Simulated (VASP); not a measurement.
# IrRh4 (P6_3/mmc) in VASP: single point with PBE

Aim: the single point of IrRh4 with PBE.

All numbers are computed with VASP 6.6.1; they aren't measurements. Logs are shortened: lines on timing, memory, paths and dates and some standing lists are left out, and cuts for length are marked.

## Step 1: The cell of the first run

It takes space group P6_3/mmc (No. 194, hexagonal). The conventional cell has a = 2.731 Å, b = 2.731 Å, c = 21.973 Å, α = 90.00°, β = 90.00°, γ = 120.00°. Ir (site symmetry -6m2) has 6 Rh at 2.70 Å and 6 Ir at 2.73 Å within 3.6 Å. Rh (site symmetry 3m) has 12 Rh at 2.69 to 2.73 Å within 3.6 Å. Within 3.6 Å of Rh (site symmetry 3m) lie 3 Ir at 2.70 Å and 9 Rh at 2.71 to 2.73 Å.

## Step 2: Single point, PBE

Contents of INCAR:

```
PREC = Accurate
ENCUT = 520
EDIFF = 1E-6
ISMEAR = 0
SIGMA = 0.1
LREAL = F
LASPH = T
NELM = 80
ALGO = Fast
ISIF = 2
LWAVE = F
LCHARG = F
GGA = PE
NBANDS = 80
```

Contents of KPOINTS:

```
regular mesh
0
Gamma
  18 18 2
```

Contents of POSCAR:

```
IrRh4
1.0
    2.7306230686      0.0000000000      0.0000000000
   -1.3653115343      2.3647889455      0.0000000000
    0.0000000000      0.0000000000     21.9726105698
Ir Rh
2 8
Direct
    0.3333333333      0.6666666667      0.7500000000
    0.6666666667      0.3333333333      0.2500000000
    0.3333333333      0.6666666667      0.9502818143
    0.3333333333      0.6666666667      0.1500405217
    0.3333333333      0.6666666667      0.3499594783
    0.3333333333      0.6666666667      0.5497181857
    0.6666666667      0.3333333333      0.0497181857
    0.6666666667      0.3333333333      0.4502818143
    0.6666666667      0.3333333333      0.6500405217
    0.6666666667      0.3333333333      0.8499594783
```

Potentials or basis: VASP PAW PBE potentials, release 64 (Ir, Rh_pv).

The run is started by

```
$ cat potpaw_PBE.64/Ir/POTCAR potpaw_PBE.64/Rh_pv/POTCAR > POTCAR
$ mpirun -np 1 vasp_std > vasp.out
```

OUTCAR:

```text
PREC = Accurate
   ENCUT = 520
   EDIFF = 1E-6
   ISMEAR = 0
   LREAL = F
   LASPH = T
   NELM = 80
   ISIF = 2
   GGA = PE

 ion  position               nearest neighbor table
   1  0.333  0.667  0.750-   9 2.70  10 2.70   9 2.70  10 2.70   9 2.70  10 2.70
   2  0.667  0.333  0.250-   4 2.70   5 2.70   4 2.70   5 2.70   4 2.70   5 2.70
   3  0.333  0.667  0.950-   7 2.69   7 2.69   7 2.69  10 2.71  10 2.71  10 2.71
   4  0.333  0.667  0.150-   2 2.70   2 2.70   2 2.70   7 2.71   7 2.71   7 2.71
   5  0.333  0.667  0.350-   2 2.70   2 2.70   2 2.70   8 2.71   8 2.71   8 2.71
   6  0.333  0.667  0.550-   8 2.69   8 2.69   8 2.69   9 2.71   9 2.71   9 2.71
   7  0.667  0.333  0.050-   3 2.69   3 2.69   3 2.69   4 2.71   4 2.71   4 2.71
   8  0.667  0.333  0.450-   6 2.69   6 2.69   6 2.69   5 2.71   5 2.71   5 2.71
   9  0.667  0.333  0.650-   1 2.70   1 2.70   1 2.70   6 2.71   6 2.71   6 2.71
  10  0.667  0.333  0.850-   1 2.70   1 2.70   1 2.70   3 2.71   3 2.71   3 2.71

  LATTYP: Found a hexagonal cell.
 ALAT       =     2.7306230686
 C/A-ratio  =     8.0467387910

  Lattice vectors:

 A1 = (   2.7306230686,   0.0000000000,   0.0000000000)
 A2 = (  -1.3653115343,   2.3647889455,   0.0000000000)
 A3 = (   0.0000000000,   0.0000000000,  21.9726105698)

Analysis of symmetry for initial positions (statically):
=====================================================================
 Subroutine PRICEL returns:
 Original cell was already a primitive cell.

 Routine SETGRP: Setting up the symmetry group for a
 hexagonal supercell.

 Subroutine GETGRP returns: Found 24 space group operations
 (whereof 12 operations were pure point group operations)
 out of a pool of 24 trial point group operations.

The static configuration has the point symmetry D_3d.
 The point group associated with its full space group is D_6h.

Analysis of symmetry for dynamics (positions and initial velocities):
=====================================================================
 Subroutine PRICEL returns:
 Original cell was already a primitive cell.

 Routine SETGRP: Setting up the symmetry group for a
 hexagonal supercell.

 Subroutine GETGRP returns: Found 24 space group operations
 (whereof 12 operations were pure point group operations)
 out of a pool of 24 trial point group operations.

The dynamic configuration has the point symmetry D_3d.
 The point group associated with its full space group is D_6h.

 Subroutine INISYM returns: Found 24 space group operations
 (whereof 12 operations are pure point group operations),
 and found     1 'primitive' translations

----------------------------------------------------------------------------------------

                                     Primitive cell

  volume of cell :     141.8848

  direct lattice vectors                    reciprocal lattice vectors
     2.730623069  0.000000000  0.000000000     0.366216785  0.211435359  0.000000000
    -1.365311534  2.364788945  0.000000000     0.000000000  0.422870718  0.000000000
     0.000000000  0.000000000 21.972610570     0.000000000  0.000000000  0.045511206

  length of vectors
     2.730623069  2.730623069 21.972610570     0.422870718  0.422870718  0.045511206

  position of ions in fractional coordinates (direct lattice)
     0.333333333  0.666666667  0.750000000
     0.666666667  0.333333333  0.250000000
     0.333333333  0.666666667  0.950281814
     0.333333333  0.666666667  0.150040522
     0.333333333  0.666666667  0.349959478
     0.333333333  0.666666667  0.549718186
     0.666666667  0.333333333  0.049718186
     0.666666667  0.333333333  0.450281814
     0.666666667  0.333333333  0.650040522
     0.666666667  0.333333333  0.849959478

  ion indices of the primitive-cell ions
   primitive index   ion index
                 1           1
                 2           2
                 3           3
                 4           4
                 5           5
                 6           6
                 7           7
                 8           8
                 9           9
                10          10

----------------------------------------------------------------------------------------

 KPOINTS: regular mesh

Automatic generation of k-mesh.
 Grid dimensions read from file:
 generate k-points for:   18   18    2

 Generating k-lattice:

  Cartesian coordinates                     Fractional coordinates (reciprocal lattice)
     0.020345377  0.011746409  0.000000000     0.055555556 -0.000000000  0.000000000
     0.000000000  0.023492818  0.000000000     0.000000000  0.055555556  0.000000000
     0.000000000  0.000000000  0.022755603     0.000000000  0.000000000  0.500000000

  Length of vectors
     0.023492818  0.023492818  0.022755603

  Shift w.r.t. Gamma in fractional coordinates (k-lattice)
     0.000000000  0.000000000  0.000000000

 Subroutine IBZKPT returns following result:
 ===========================================

 Found     74 irreducible k-points:

 Following reciprocal coordinates:
            Coordinates               Weight
  0.000000  0.000000  0.000000      1.000000
  0.055556  0.000000  0.000000      6.000000
  0.111111  0.000000  0.000000      6.000000
  0.166667  0.000000  0.000000      6.000000
  0.222222  0.000000  0.000000      6.000000
  0.277778  0.000000  0.000000      6.000000
[... 16 lines left out ...]
  0.333333  0.111111  0.000000     12.000000
  0.388889  0.111111  0.000000     12.000000
 [... further k-points ...]
   k-points           NKPTS =     74   k-points in BZ     NKDIM =     74   number of bands    NBANDS=     80
   number of dos      NEDOS =    301   number of ions     NIONS =     10
   total plane-waves  NPLWV =  67200
   dimension x,y,z NGX =    20 NGY =   20 NGZ =  168
   dimension x,y,z NGXF=    40 NGYF=   40 NGZF=  336
   ions per type =               2   8
   NGX,Y,Z   is equivalent  to a cutoff of  12.18, 12.18, 12.71 a.u.
   NGXF,Y,Z  is equivalent  to a cutoff of  24.35, 24.35, 25.42 a.u.
 SYSTEM =  unknown system
   PREC   = accura    normal or accurate (medium, high low for compatibility)
   ISTART =      0    job   : 0-new  1-cont  2-samecut
   ICHARG =      2    charge: 1-file 2-atom 10-const
   ISPIN  =      1    spin polarized calculation?
   LNONCOLLINEAR =      F non collinear calculations
   LSORBIT =      F    spin-orbit coupling
   LASPH  =      T    aspherical Exc in radial PAW
   ENCUT  =  520.0 eV  38.22 Ry    6.18 a.u.   5.08  5.08 40.85*2*pi/ulx,y,z
   NELM   =     80;   NELMIN=  2; NELMDL= -5     # of ELM steps
   EDIFF  = 0.1E-05   stopping-criterion for ELM
   LREAL  =      F    real-space projection
   EDIFFG = 0.1E-04   stopping-criterion for IOM
   NSW    =      0    number of steps for IOM
   IBRION =     -1    ionic relax: 0-MD 1-quasi-New 2-CG
   NFREE  =      0    steps in history (QN), initial steepest desc. (CG)
   ISIF   =      2    stress and relaxation
   ISYM   =      2    0-nonsym 1-usesym 2-fastsym
   POTIM  = 0.5000    time-step for ionic-motion
   TEBEG  =    0.0;   TEEND  =   0.0 temperature during run
   PSTRESS=    0.0 pullay stress
   NELECT =     138.0000    total number of electrons
   NUPDOWN=      -1.0000    fix difference up-down
   EMIN   =  10.00;   EMAX   =-10.00  energy-range for DOS
   EFERMI =   0.00;   METHOD = LEGACY
   ISMEAR =     0;   SIGMA  =   0.10  broadening in eV -4-tet -1-fermi 0-gaus
   EFERMI_NEDOS =   21; number of points for ismear=-14 and -15
   IALGO  =     68    algorithm
   IMIX   =      4    mixing-type and parameters
     AMIX     =   0.40;   BMIX     =  1.00
     AMIX_MAG =   1.60;   BMIX_MAG =  1.00
  volume/ion in A,a.u.               =      14.19        95.75
  Fermi-wavevector in a.u.,A,eV,Ry     =   1.622019  3.065171 35.796187  2.630946
  Thomas-Fermi vector in A             =   2.715700
   LORBIT       =      0    0 simple, 1 ext, 2 COOP (PROOUT), +10 PAW based schemes
   GGA     = PE    functional components
   LHFCALC =     F    Hartree Fock is set to
   AEXX    =    0.0000 exact exchange contribution
   IVDW    =     0    specifies the selected vdW correction
   LEPSILON=     F    determine dielectric tensor
   LRPA    =     F    only Hartree local field effects (RPA)
 non-spin polarized calculation
 RMM-DIIS sequential band-by-band and
 Gauss-broadening in eV      SIGMA  =   0.10
  energy-cutoff  :      520.00
  volume of cell :      141.88
 maximum number of plane-waves:      3854
   NGX = 11   NGY = 11   NGZ = 81

 number of electron     138.0000045 magnetization

 Free energy of the ion-electron system (eV)
  ---------------------------------------------------
  ext. energy  EPLUGINS =         0.00000000
  ---------------------------------------------------
  free energy    TOTEN  =       -75.46760315 eV

  energy without entropy =      -75.39024864  energy(sigma->0) =      -75.42892589

 E-fermi :  11.2346     XC(G=0): -13.8590

 val. band max:       11.2318907553   @ k =   0.3889   0.1667   0.0000
 cond. band min:      11.2352454981   @ k =   0.3333   0.3333   0.0000
 fundamental gap:      0.0033547428
 Fermi energy:        11.2345666441

 k-point     1 :       0.0000    0.0000    0.0000
  band No.  band energies     occupation
      1     -35.8376      2.00000
      2     -35.8355      2.00000
      3     -35.7140      2.00000
      4     -35.7097      2.00000
      5     -35.5009      2.00000
      6     -35.4977      2.00000
[... 72 lines left out ...]
     79      11.4112      0.01250
     80      11.4166      0.01005

 k-point     2 :       0.0556    0.0000    0.0000
  band No.  band energies     occupation
      1     -35.8323      2.00000
      2     -35.8303      2.00000
      3     -35.7117      2.00000
      4     -35.7076      2.00000
      5     -35.5029      2.00000
      6     -35.4997      2.00000
[... 72 lines left out ...]
     79      11.3173      0.24218
     80      11.9005      0.00000
[... 1741 lines left out ...]
     79      13.1017      0.00000
     80      14.5050      0.00000

 k-point    24 :       0.3889    0.1111    0.0000
  band No.  band energies     occupation
      1     -35.7931      2.00000
      2     -35.7921      2.00000
      3     -35.7679      2.00000
      4     -35.7678      2.00000
      5     -35.7588      2.00000
      6     -35.7580      2.00000
[... 72 lines left out ...]
     79      13.9975      0.00000
     80      15.2100      0.00000

 [... further k-points ...]

------------------------ aborting loop because EDIFF is reached ----------------------------------------

  FORCE on cell =-STRESS in cart. coord.  units (eV):
  Direction    XX          YY          ZZ          XY          YZ          ZX
  --------------------------------------------------------------------------------------
  -------------------------------------------------------------------------------------
  Total        0.0642720      0.0642720      0.1059465      0.0000000      0.0000000      0.0000000
  in kB        0.7257663      0.7257663      1.1963589      0.0000000      0.0000000      0.0000000
  external PRESSURE =       0.8826305 kB  Pullay stress =       0.0000000 kB

 VOLUME and BASIS-vectors are now :
 -----------------------------------------------------------------------------
  energy-cutoff  :      520.00
  volume of cell :      141.88
      direct lattice vectors                 reciprocal lattice vectors
     2.730623069  0.000000000  0.000000000     0.366216785  0.211435359  0.000000000
    -1.365311534  2.364788945  0.000000000     0.000000000  0.422870718  0.000000000
     0.000000000  0.000000000 21.972610570     0.000000000  0.000000000  0.045511206

 POSITION                                       TOTAL-FORCE (eV/Angst)
 -----------------------------------------------------------------------------------
     -0.00000      1.57653     16.47946        -0.000000      0.000000      0.000000
      1.36531      0.78826      5.49315        -0.000000      0.000000      0.000000
     -0.00000      1.57653     20.88017         0.000000     -0.000000     -0.005208
     -0.00000      1.57653      3.29678        -0.000000     -0.000000     -0.022578
     -0.00000      1.57653      7.68952        -0.000000      0.000000      0.022578
     -0.00000      1.57653     12.07874         0.000000     -0.000000      0.005208
      1.36531      0.78826      1.09244        -0.000000      0.000000      0.005208
      1.36531      0.78826      9.89387        -0.000000      0.000000     -0.005208
      1.36531      0.78826     14.28309         0.000000     -0.000000     -0.022578
      1.36531      0.78826     18.67583        -0.000000      0.000000      0.022578
 -----------------------------------------------------------------------------------
    total drift:                                0.000000     -0.000000      0.000000

  FREE ENERGIE OF THE ION-ELECTRON SYSTEM (eV)
  ---------------------------------------------------
  free  energy   TOTEN  =       -75.4676031494 eV

  energy  without entropy=      -75.3902486398  energy(sigma->0) =      -75.42892589
```

Wall time 1.6 h (1 thread of Intel Xeon 8259CL, shared host); peak memory 0.68 GiB.

What came out:

* Free energy: -75.4676 eV
* Pressure: 0.1 GPa
* Largest force: 0.023 eV/Å
* Band gap on the k mesh: zero (bands 69 and 70 overlap by 2.02 eV)

Forces in eV/Å, atoms in the order of the input:
```
Ir   0.000  0.000  0.000
Ir   0.000  0.000  0.000
Rh   0.000  0.000 -0.005
Rh   0.000  0.000 -0.023
Rh   0.000  0.000  0.023
Rh   0.000  0.000  0.005
Rh   0.000  0.000  0.005
Rh   0.000  0.000 -0.005
Rh   0.000  0.000 -0.023
Rh   0.000  0.000  0.023
```

Levels at points of the mesh, in eV from the Fermi level:
```tsv
k point	band 65	band 66	band 67	band 68	band 69	band 70	band 71	band 72
(0.00, 0.00, 0.00)	-1.53	-1.53	-0.99	-0.83	-0.83	-0.76	-0.76	-0.69
(0.50, 0.00, 0.00)	0.45	0.47	0.53	0.53	0.54	0.63	0.64	0.67
(0.00, 0.00, 0.50)	-1.85	-1.85	-1.18	-1.18	-1.18	-1.18	-0.45	-0.45
(0.50, 0.00, 0.50)	0.45	0.45	0.53	0.53	0.57	0.57	0.64	0.64
```

Caveat: spin-orbit coupling is left out, which moves the levels of the heavy elements.
